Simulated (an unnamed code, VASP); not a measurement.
# Two plane-wave programs on Bi2Te2O

Contents of INCAR:

```
SYSTEM = Bi2Te2O
  ALGO = Normal
  EDIFF = 1E-6
  EDIFFG = -0.08
  ENCUT = 600
  GGA = PE
  IBRION = 2
  ISIF = 3
  ISMEAR = 0
  LASPH = .TRUE.
  LCHARG = .FALSE.
  LREAL = .FALSE.
  LWAVE = .FALSE.
  NELM = 80
  NSW = 36
  PREC = Accurate
  SIGMA = 0.15
```

Contents of KPOINTS:

```
k-points
0
G
  3 3 1
  0 0 0
```

The input POSCAR:

```
Bi2Te2O
1.0
    4.2000000000      0.0000000000      0.0000000000
    0.0000000000      4.2000000000      0.0000000000
    0.0000000000      0.0000000000     15.1000000000
Bi Te O
4 4 2
Direct
    0.0000000000      0.5000000000      0.6350000000
    0.5000000000      0.0000000000      0.9150000000
    0.0000000000      0.5000000000      0.0850000000
    0.5000000000      0.0000000000      0.3650000000
    0.0000000000      0.5000000000      0.8250000000
    0.5000000000      0.0000000000      0.6150000000
    0.5000000000      0.0000000000      0.1750000000
    0.0000000000      0.5000000000      0.3850000000
    0.5000000000      0.5000000000      0.0000000000
    0.0000000000      0.0000000000      0.0000000000
```

Input for the unnamed code:

```yaml
crystal:
  lattice:
    - [4.2, 0.0, 0.0]
    - [0.0, 4.2, 0.0]
    - [0.0, 0.0, 15.1]
  atoms:
    - { symbol: Bi, position: [0.0, 0.5, 0.635] }
    - { symbol: Bi, position: [0.5, 0.0, 0.915] }
    - { symbol: Bi, position: [0.0, 0.5, 0.085] }
    - { symbol: Bi, position: [0.5, 0.0, 0.365] }
    - { symbol: Te, position: [0.0, 0.5, 0.825] }
    - { symbol: Te, position: [0.5, 0.0, 0.615] }
    - { symbol: Te, position: [0.5, 0.0, 0.175] }
    - { symbol: Te, position: [0.0, 0.5, 0.385] }
    - { symbol: O, position: [0.5, 0.5, 0.0] }
    - { symbol: O, position: [0.0, 0.0, 0.0] }
basis:
  ecutwfc: 420
kpoints:
  mp_grid: { grid: [3, 3, 1] }
hamiltonian:
  xc: pbe
scf:
  occupations: { method: gaussian, width: 0.15 }
  lower_state_search: "off"
output:
  forces: true
  stress: true
  eigenvalues: true
relax:
  adjacent_minimum: "off"
  f_tol: 0.08
  max_steps: 16
  cell: { stress_tol: 0.8 }
```

Alike in both runs: task relaxation of cell and atoms; functional PBE; k mesh 3 × 3 × 1; occupations gaussian, width 0.15 eV; no spin polarisation.

|  | VASP | unnamed code |
| --- | --- | --- |
| version | VASP 6.6.1 | unnamed code |
| potentials or method | VASP PAW PBE potentials, release 64 (Bi_d, Te, O) | scalar-relativistic, plane waves, PAW |
| plane-wave cutoff (eV) | 600 | 420 |
| valence electrons in the cell | 96 | 136 |

```csv
,VASP,unnamed code,unnamed code less VASP
"gap on the k mesh at the Fermi level, each at its own relaxed structure (eV)",0.40,0.38,-0.016
relaxed volume (Å³/atom),28.90,28.73,-0.170
relaxed length of the cell vector where the two differ most in proportion (Å),15.813,15.696,-0.1177
```

VASP's potentials hold 96 valence electrons a cell and the unnamed code's 136, so a difference there can come from the potentials and not from the codes.

The k mesh is coarse, so the values compare programs but aren't converged. Neither program's run includes spin-orbit coupling.

How long it took:

- unnamed code: 16 s of wall time on 1 thread of an Intel Xeon 6975P-C (Granite Rapids), started by `dft run input.yaml --threads 1 --pin off --max-ram 2560MiB --backend cpu --events-out ev --progress --plain --runs-dir out`.

Each time is that of a single run on a host shared with other jobs, which can slow it. The unnamed code's time covers its whole relaxation, of 5 steps. The unnamed code was a development build. These times show the scale of the cost.
